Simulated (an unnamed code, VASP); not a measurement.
# Be3B2 in VASP and in the unnamed code

Contents of INCAR:

```
  ALGO = Normal
  EDIFF = 1E-7
  EDIFFG = -0.04
  ENCUT = 600
  GGA = PE
  GGA_COMPAT = False
  IBRION = 2
  ISIF = 3
  ISMEAR = 0
  LASPH = True
  LCHARG = False
  LREAL = False
  LWAVE = False
  NELM = 120
  NELMIN = 4
  NSW = 90
  PREC = Accurate
  SIGMA = 0.1
```

File KPOINTS:

```
k-points
0
Gamma
  6 6 6
```

The input POSCAR:

```
Be3B2
1.0
    3.2419169579     -1.8623799511      0.0000000000
    3.2419169579      1.8623799511      0.0000000000
   -0.8352029308      0.0000000000      3.2212899679
Be B
3 2
Direct
    0.5000000000      0.5000000000      0.5000000000
    0.2223066900      0.2223066900      0.8044965366
    0.7776933100      0.7776933100      0.1955034634
    0.7551738306      0.2448261694      0.0000000000
    0.2448261694      0.7551738306      0.0000000000
```

Input for the unnamed code:

```yaml
crystal:
  lattice:
    - [3.2419169579, -1.8623799511, 0.0]
    - [3.2419169579, 1.8623799511, 0.0]
    - [-0.8352029308, 0.0, 3.2212899679]
  atoms:
    - { symbol: Be, position: [0.5, 0.5, 0.5] }
    - { symbol: Be, position: [0.22230669, 0.22230669, 0.8044965366] }
    - { symbol: Be, position: [0.77769331, 0.77769331, 0.1955034634] }
    - { symbol: B, position: [0.7551738306, 0.2448261694, 0.0] }
    - { symbol: B, position: [0.2448261694, 0.7551738306, 0.0] }
basis:
  ecutwfc: 420
kpoints:
  mp_grid: { grid: [6, 6, 6] }
hamiltonian:
  xc: pbe
scf:
  occupations: { method: gaussian, width: 0.1 }
  lower_state_search: "off"
output:
  forces: true
  stress: true
  eigenvalues: true
relax:
  adjacent_minimum: "off"
  f_tol: 0.04
  max_steps: 70
  cell: { stress_tol: 0.4 }
```

Alike in both runs: task relaxation of cell and atoms; functional PBE; k mesh 6 × 6 × 6; occupations gaussian, width 0.1 eV; no spin polarisation.

```csv
,VASP,unnamed code
version,VASP 6.6.1,unnamed code
potentials or method,"VASP PAW PBE potentials, release 64 (Be, B)","scalar-relativistic, plane waves, PAW"
plane-wave cutoff (eV),600,420
valence electrons in the cell,12,12
```

```tsv
	VASP	unnamed code	unnamed code less VASP
gap on the k mesh at the Fermi level, each at its own relaxed structure (eV)	none	none	-
relaxed volume (Å³/atom)	7.72	7.70	-0.020
relaxed length of the cell vector where the two differ most in proportion (Å)	3.730	3.727	-0.0029
```

A gap of «none» marks a metal or a gap that the smearing closes.

Time and hardware:

|  | VASP | unnamed code |
| --- | --- | --- |
| wall time | not given | 12 s |
| run on | 1 core | 1 thread |
| processor | AMD EPYC 7R13 | Arm Neoverse V1 |
| launch command | `mpirun -np 1 vasp_std > vasp.out` | `dft run input.yaml --threads 1 --pin off --max-ram 2560MiB --backend cpu --events-out ev --progress --plain --runs-dir out` |

Each run was timed once on a shared host, so it is rough. The unnamed code's time covers its whole relaxation, of 5 steps. The unnamed code was a development build.
